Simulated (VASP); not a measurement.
Input of a VASP 6.6.1 run:

The input POSCAR:

```
GaGe
1.0
    0.0000000000      2.9546788998      2.9546788998
    2.9546788998      0.0000000000      2.9546788998
    2.9546788998      2.9546788998      0.0000000000
Ge Ga
1 1
Direct
    0.0000000000      0.0000000000      0.0000000000
    0.2500000000      0.2500000000      0.2500000000
```

The input INCAR.step1:

```
SYSTEM = GaGe
PREC = Accurate
ENCUT = 550
ISMEAR = -1
SIGMA = 0.05
LREAL = .FALSE.
LASPH = .TRUE.
NELM = 120
NBANDS = 20
GGA = PE
ALGO = Normal
EDIFF = 1E-5
LWAVE = .TRUE.
LCHARG = .FALSE.
GGA_COMPAT = .FALSE.
```

The input INCAR.step2:

```
SYSTEM = GaGe
PREC = Accurate
ENCUT = 550
EDIFF = 1E-6
ISMEAR = -1
SIGMA = 0.05
LREAL = .FALSE.
LASPH = .TRUE.
NELM = 120
ALGO = Normal
ISIF = 2
LWAVE = .FALSE.
LCHARG = .FALSE.
METAGGA = R2SCAN
LMIXTAU = .TRUE.
NBANDS = 20
ISTART = 1
GGA_COMPAT = .FALSE.
```

The input KPOINTS:

```
Automatic mesh
0
G
  8 8 8
  0 0 0
```

Potentials or basis: VASP PAW PBE potentials, release 64 (Ge_d, Ga_d).

Run with:

```sh
$ cat potpaw_PBE.64/Ge_d/POTCAR potpaw_PBE.64/Ga_d/POTCAR > POTCAR
$ cp INCAR.step1 INCAR
$ mpirun -np 1 vasp_std > vasp.out
$ cp INCAR.step2 INCAR
$ mpirun -np 1 vasp_std > vasp.out
```

(1) Predict the band gap on the k mesh.

(2) Estimate the pressure.

## Answers

(1) zero (an odd number of electrons rules out a gap without spin polarisation).

(2) -4.6 GPa.

Caveat: the cell stands under tension; the PAW data sets were made with another functional, which shifts forces and pressure a little; an odd number of electrons without spin polarisation forces a metal; a magnetic or distorted state may lie lower.

Run time: the r2SCAN single point behind this (2 atoms in its input) took 74 s on one MPI rank of Intel Xeon 8481C. The host was shared with other jobs, which can slow a run.
